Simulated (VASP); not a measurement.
# PbS (Cmcm) in VASP: dielectric tensor with PBE

Aim: the dielectric tensor of PbS with PBE.

All numbers are computed with VASP 6.6.1; they aren't measurements. Logs are shortened: lines on timing, memory, paths and dates and some standing lists are left out, and cuts for length are marked.

## Step 1: The cell of the first run

Symmetry: Cmcm, No. 63, orthorhombic system. The conventional cell has a = 4.127 Å, b = 11.739 Å, c = 4.260 Å, α = 90.00°, β = 90.00°, γ = 90.00°. Within 3.5 Å of Pb (site symmetry m2m) lie 5 S at 2.68 to 2.97 Å. S (site symmetry m2m) has 5 Pb at 2.68 to 2.97 Å within 3.5 Å.

## Step 2: Dielectric tensor, PBE

File INCAR:

```
SYSTEM = PbS
PREC = Accurate
ENCUT = 400
EDIFF = 1E-8
ISMEAR = 0
SIGMA = 0.01
LREAL = .FALSE.
LASPH = .TRUE.
NELM = 120
ALGO = Normal
ISIF = 2
LWAVE = .FALSE.
LCHARG = .FALSE.
GGA = PE
LEPSILON = .TRUE.
GGA_COMPAT = .FALSE.
```

File KPOINTS:

```
Automatic mesh
0
G
  6 6 6
  0 0 0
```

File POSCAR:

```
PbS
1.0
    2.0637484146     -5.8692756833      0.0000000000
    2.0637484146      5.8692756833      0.0000000000
    0.0000000000      0.0000000000      4.2604423703
Pb S
2 2
Direct
    0.8722772600      0.1277227400      0.7500000000
    0.1277227400      0.8722772600      0.2500000000
    0.6436799886      0.3563200114      0.7500000000
    0.3563200114      0.6436799886      0.2500000000
```

Potentials or basis: VASP PAW PBE potentials, release 64 (Pb_d, S).

The run is started by

```
> cat potpaw_PBE.64/Pb_d/POTCAR potpaw_PBE.64/S/POTCAR > POTCAR
> mpirun -np 1 vasp_std > vasp.out
```

OUTCAR:

```text
SYSTEM = PbS
   PREC = Accurate
   ENCUT = 400
   EDIFF = 1E-8
   ISMEAR = 0
   LREAL = .FALSE.
   LASPH = .TRUE.
   NELM = 120
   ISIF = 2
   GGA = PE
   LEPSILON = .TRUE.

 ion  position               nearest neighbor table
   1  0.872  0.128  0.750-   3 2.68   4 2.97   4 2.97   4 2.97   4 2.97   2 3.68   2 3.68   2 4.13
                             2 4.13   2 4.13   2 4.13
   2  0.128  0.872  0.250-   4 2.68   3 2.97   3 2.97   3 2.97   3 2.97   1 3.68   1 3.68   1 4.13
                             1 4.13   1 4.13   1 4.13
   3  0.644  0.356  0.750-   1 2.68   2 2.97   2 2.97   2 2.97   2 2.97
   4  0.356  0.644  0.250-   2 2.68   1 2.97   1 2.97   1 2.97   1 2.97

  LATTYP: Found a base centered orthorhombic cell.
 ALAT       =     4.1274968292
 B/A-ratio  =     2.8439879792
 C/A-ratio  =     1.0322097258

  Lattice vectors:

 A1 = (   2.0637484146,  -5.8692756833,   0.0000000000)
 A2 = (   2.0637484146,   5.8692756833,   0.0000000000)
 A3 = (   0.0000000000,   0.0000000000,   4.2604423703)

Analysis of symmetry for initial positions (statically):
=====================================================================
 Subroutine PRICEL returns:
 Original cell was already a primitive cell.

 Routine SETGRP: Setting up the symmetry group for a
 base centered orthorhombic supercell.

 Subroutine GETGRP returns: Found  8 space group operations
 (whereof  4 operations were pure point group operations)
 out of a pool of  8 trial point group operations.

The static configuration has the point symmetry C_2h.
 The point group associated with its full space group is D_2h.

Analysis of symmetry for dynamics (positions and initial velocities):
=====================================================================
 Subroutine PRICEL returns:
 Original cell was already a primitive cell.

 Routine SETGRP: Setting up the symmetry group for a
 base centered orthorhombic supercell.

 Subroutine GETGRP returns: Found  8 space group operations
 (whereof  4 operations were pure point group operations)
 out of a pool of  8 trial point group operations.

The dynamic configuration has the point symmetry C_2h.
 The point group associated with its full space group is D_2h.

[... 822 lines left out ...]
      2.06375      4.37000      1.06511         0.000000      0.064245      0.000000
      2.06375     -1.68659      3.19533         0.000000      0.125237      0.000000
      2.06375      1.68659      1.06511         0.000000     -0.125237      0.000000
 -----------------------------------------------------------------------------------
    total drift:                                0.000000      0.000000      0.000000

  FREE ENERGIE OF THE ION-ELECTRON SYSTEM (eV)
  ---------------------------------------------------
  free  energy   TOTEN  =       -17.3494220063 eV

  energy  without entropy=      -17.3494220063  energy(sigma->0) =      -17.34942201

 HEAD OF MICROSCOPIC STATIC DIELECTRIC TENSOR (INDEPENDENT PARTICLE, excluding Hartree and local field effects)
 ------------------------------------------------------
          14.669831     0.000000     0.000000
           0.000000    12.167640    -0.000000
           0.000000     0.000000    16.380617
 ------------------------------------------------------

 Free energy of the ion-electron system (eV)
  ---------------------------------------------------
  ---------------------------------------------------
  free energy    TOTEN  =        -4.03395054 eV

  energy without entropy =       -4.03395054

------------------------ aborting loop because EDIFF is reached ----------------------------------------

--------------------------------------- Ionic step        2  -------------------------------------------

------------------------ aborting loop because EDIFF is reached ----------------------------------------

--------------------------------------- Ionic step        3  -------------------------------------------

 Free energy of the ion-electron system (eV)
  ---------------------------------------------------
  ---------------------------------------------------
  free energy    TOTEN  =        -4.55409263 eV

  energy without entropy =       -4.55409263

------------------------ aborting loop because EDIFF is reached ----------------------------------------

 PIEZOELECTRIC TENSOR FIELD DIRECTION 3  (e Angst)
 -----------------------------------------------------------------------------
     0.01280  0.00000  0.00000           (  0.00002  0.00000  0.00000)
     0.00000 -0.00415  0.00000           (  0.00000  0.00001  0.00000)
     0.00000  0.00000 -0.01904           (  0.00000  0.00000  0.00001)

 PIEZOELECTRIC TENSOR FIELD DIRECTION 3  (C/m^2)
 -----------------------------------------------------------------------------
     0.00199  0.00000  0.00000
     0.00000 -0.00064  0.00000
     0.00000  0.00000 -0.00296

 MACROSCOPIC STATIC DIELECTRIC TENSOR (including local field effects in DFT)
 ------------------------------------------------------
          14.168066     0.000000     0.000000
           0.000000    10.592147     0.000000
           0.000000     0.000000    15.882934
 ------------------------------------------------------

 PIEZOELECTRIC TENSOR (including local field effects)  for field in x, y, z        (e  Angst)
          XX          YY          ZZ          XY          YZ          ZX
  --------------------------------------------------------------------------------
  x     0.00000     0.00000     0.00000     0.00000     0.00000     0.00000
  y     0.00000     0.00000     0.00000     0.00000     0.00000     0.00000
  z     0.00000     0.00000     0.00000     0.00000     0.00000     0.00000

 PIEZOELECTRIC TENSOR (including local field effects)  for field in x, y, z        (C/m^2)
          XX          YY          ZZ          XY          YZ          ZX
  --------------------------------------------------------------------------------
  x     0.00000     0.00000     0.00000     0.00000     0.00000     0.00000
  y     0.00000     0.00000     0.00000     0.00000     0.00000     0.00000
  z     0.00000     0.00000     0.00000     0.00000     0.00000     0.00000

 BORN EFFECTIVE CHARGES (including local field effects) (in |e|, cummulative output)
 ---------------------------------------------------------------------------------
 ion    1
    1     4.37870     0.00000     0.00000
    2     0.00000     2.87921     0.00000
    3     0.00000     0.00000     4.62941
 ion    2
    1     4.37870     0.00000     0.00000
    2     0.00000     2.87921     0.00000
    3     0.00000     0.00000     4.62941
 ion    3
    1    -4.37870     0.00000     0.00000
    2     0.00000    -2.87921     0.00000
    3     0.00000     0.00000    -4.62941
 ion    4
    1    -4.37870     0.00000     0.00000
    2     0.00000    -2.87921     0.00000
    3     0.00000     0.00000    -4.62941
```

Run time: 40 min. Hardware: 1 thread of Intel Xeon 8259CL, shared host; peak memory 0.42 GiB.

What came out:

| Property | Result |
| --- | --- |
| Band gap on the k mesh | 1.17 eV (least direct gap 1.32 eV) |
| Electronic dielectric tensor (diagonal) | 14.17, 10.59, 15.88 |
| Born charges (mean of the diagonal) | Pb +3.96; S -3.96 e |

Electronic dielectric tensor:
```
14.17  0.00  0.00
 0.00 10.59  0.00
 0.00  0.00 15.88
```

Born effective charge tensors (e):
atom 1, Pb
```
4.38 0.00 0.00
0.00 2.88 0.00
0.00 0.00 4.63
```
atom 2, Pb
```
4.38 0.00 0.00
0.00 2.88 0.00
0.00 0.00 4.63
```
atom 3, S
```
-4.38  0.00  0.00
 0.00 -2.88  0.00
 0.00  0.00 -4.63
```
atom 4, S
```
-4.38  0.00  0.00
 0.00 -2.88  0.00
 0.00  0.00 -4.63
```

Caveat: spin-orbit coupling is left out, which moves the levels of the heavy elements.
